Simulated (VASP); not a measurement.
A run of VASP 6.6.1 is set up as follows.

The input INCAR:

```
SYSTEM = Bi
PREC     = Accurate       ! precision mode
ENCUT    = 520            ! plane-wave cutoff, eV
EDIFF    = 1E-7           ! SCF threshold, eV
ISMEAR   = 0              ! smearing method
SIGMA    = 0.1            ! smearing width, eV
LREAL    = .FALSE.        ! projectors in reciprocal space
LASPH    = .TRUE.         ! aspherical terms in the spheres
NELM     = 80             ! most SCF steps
ALGO     = Fast           ! electronic algorithm
ISIF     = 2              ! what is computed and relaxed
LWAVE    = .FALSE.        ! write WAVECAR
LCHARG   = .TRUE.         ! write CHGCAR
GGA      = PS             ! functional
LELF     = .TRUE.         ! ELF
LVHAR    = .TRUE.       
NBANDS   = 38             ! bands
```

File KPOINTS:

```
Automatic mesh
0
G
  12 12 12
  0 0 0
```

The input POSCAR:

```
Bi
1.0
   -4.3052640796      4.3052640796      2.0719589349
    4.3052640796     -4.3052640796      2.0719589349
    4.3052640796      4.3052640796     -2.0719589349
Bi
4
Direct
    0.8528441718      0.3528441718      0.2056883435
    0.1471558282      0.6471558282      0.7943116564
    0.3528441718      0.1471558282      0.5000000000
    0.6471558282      0.8528441718      0.5000000000
```

Potentials or basis: VASP PAW PBE potentials, release 64 (Bi_d).

Run with:

```console
$ cat potpaw_PBE.64/Bi_d/POTCAR > POTCAR
$ mpirun -np 1 vasp_std > vasp.out
```

(1) What does it give for the pressure?

(2) Predict the band gap on the k mesh.

Answers

(1) -0.1 GPa.

(2) zero (bands 30 and 31 overlap by 2.05 eV).

Caveat: the PAW data sets were made with another functional, which shifts forces and pressure a little; spin-orbit coupling is left out, which moves the levels of the heavy elements.

The PBEsol single point behind this (4 atoms in its input) took 37 min of wall time on one MPI rank of Intel Xeon 8259CL. The host was shared with other jobs, which can slow a run.
